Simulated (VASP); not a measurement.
Crystal: In3Sb2As.

```
As In Sb
1.0
    -2.21690    2.21690    9.40550
     2.21690   -2.21690    9.40550
     2.21690    2.21690   -9.40550
As In Sb
1 3 2
Direct
  0.00000 0.00000 0.00000
  0.58333 0.08333 0.50000
  0.25000 0.75000 0.50000
  0.91667 0.41667 0.50000
  0.66667 0.66667 0.00000
  0.33333 0.33333 0.00000
```

| Quantity | Value |
| --- | --- |
| Program | VASP 6.6.1 |
| Task | relaxation of cell and atoms |
| Functional | PBE |
| Potentials or basis | VASP PAW PBE potentials, release 64 (As, In_d, Sb) |
| Cutoff | 600 eV |
| k mesh | 8 × 8 × 8 |
| Occupations | fermi-dirac, width 0.02 eV |
| Spin | no spin polarisation |

At the start: pressure 5.7 GPa; volume 30.82 Å³/atom.

Problem. How do energy, volume and symmetry change on relaxing?

Solution. Over 13 steps the energy falls by 78.6 meV/atom and the volume is 34.13 Å³/atom (+10.8 %); space group I-4m2 (No. 119, to 0.1 Å) before and after.

The path:
| step | energy change (eV) | largest force (eV/Å) | pressure (GPa) | volume (Å³) |
| --- | --- | --- | --- | --- |
| 1 | 0.0000 | 1.1797 | 5.66 | 184.90 |
| 2 | -0.3628 | 0.3803 | -1.71 | 215.59 |
| 3 | -0.4026 | 0.5455 | -0.30 | 207.25 |
| 4 | -0.4320 | 0.3678 | -0.18 | 206.30 |
| 5 | -0.4616 | 0.2738 | 0.15 | 204.17 |
| 6 | -0.4617 | 0.2778 | 0.16 | 204.01 |
| 7 | -0.4701 | 0.1081 | -0.05 | 205.08 |
| 8 | -0.4710 | 0.0278 | -0.15 | 205.60 |
| 9 | -0.4713 | 0.0194 | 0.11 | 204.24 |
| 10 | -0.4715 | 0.0074 | 0.01 | 204.74 |
| 11 | -0.4715 | 0.0088 | 0.00 | 204.79 |
| 12 | -0.4715 | 0.0056 | 0.00 | 204.78 |
| 13 | -0.4715 | 0.0025 | 0.01 | 204.79 |

Final structure:
```
CELL_PARAMETERS angstrom
-2.29492 2.29492 9.72123
2.29492 -2.29492 9.72123
2.29492 2.29492 -9.72123
ATOMIC_POSITIONS crystal
As 0.00000 0.00000 0.00000
In 0.57606 0.07606 0.50000
In 0.25000 0.75000 0.50000
In 0.92394 0.42394 0.50000
Sb 0.66306 0.66306 0.00000
Sb 0.33694 0.33694 0.00000
```

Cost: the PBE cell relaxation behind this (6 atoms in its input) took 2.1 h on one MPI rank of Intel Xeon 6975P-C (Granite Rapids). The command was `mpirun -np 1 vasp_std > vasp.out`. The host was shared with other jobs, which can slow a run.
